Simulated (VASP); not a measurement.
Set up this calculation in VASP 6.6.1, as the native input.

- Task: single point
- Functional: PBE
- Potentials or basis: VASP PAW PBE potentials, release 64 (Mn_sv, O)
- Cutoff: 700 eV
- k mesh: 11 × 11 × 11
- Occupations: fermi-dirac, width 0.05 eV
- Spin: collinear spin, ferromagnetic start
- Starting moments: [4.0, 0.0, 0.0] μB
- Dipole correction: no
- Further INCAR settings: ALGO = Normal; EDIFF = 1e-06; NBANDS = 24

The structure of MnO2 lies in POSCAR:

```
MnO2
1.0
    1.4564504782      0.8408820756      4.6738353618
   -1.4564504782      0.8408820756      4.6738353618
    0.0000000000     -1.6817641514      4.6738353618
Mn O
1 2
Direct
    0.0000000000      0.0000000000      0.0000000000
    0.7356355100      0.7356355100      0.7356355100
    0.2643644900      0.2643644900      0.2643644900
```

The input as run:

INCAR

```
SYSTEM = MnO2
ALGO     = Normal         ! electronic algorithm
EDIFF    = 1E-6           ! SCF threshold, eV
ENCUT    = 700            ! plane-wave cutoff, eV
GGA      = PE             ! functional
GGA_COMPAT= .FALSE.      
ISIF     = 2              ! what is computed and relaxed
ISMEAR   = -1             ! smearing method
ISPIN    = 2              ! spin polarisation
LASPH    = .TRUE.         ! aspherical terms in the spheres
LCHARG   = .FALSE.        ! write CHGCAR
LMAXMIX  = 4              ! l up to which the mixer works
LORBIT   = 11             ! projections on sites
LREAL    = .FALSE.        ! projectors in reciprocal space
LWAVE    = .FALSE.        ! write WAVECAR
MAGMOM   = 4 0 0          ! initial moments
NBANDS   = 24             ! bands
NELM     = 200            ! most SCF steps
PREC     = Accurate       ! precision mode
SIGMA    = 0.05           ! smearing width, eV
```

KPOINTS

```
k-points
0
G
  11 11 11
  0 0 0
```

Potentials or basis: VASP PAW PBE potentials, release 64 (Mn_sv, O).

Command:

```bash
$ cat potpaw_PBE.64/Mn_sv/POTCAR potpaw_PBE.64/O/POTCAR > POTCAR
$ mpirun -np 1 vasp_std > vasp.out
```

Results of the run:

```yaml
Pressure: -6.2 GPa
Largest_force: 0.571 eV/Å
Band_gap_on_the_k_mesh: 1.06 eV (least direct gap 1.15 eV)
Net_moment: 3.00 μB per cell
Site_moments: Mn +2.77; O +0.02 μB
Valence_electrons_inside_the_program's_atomic_spheres: Mn 12.72; O 4.97
```

Caveat: the cell stands under tension; a cell with one magnetic atom can't hold antiferromagnetic order, which such compounds often take.

Run time: 18 min on 1 thread of Intel(R) Xeon(R) Platinum 8124M CPU @ 3.00GHz (Skylake/Cascade Lake), with other jobs on the host, peak memory 0.58 GiB.
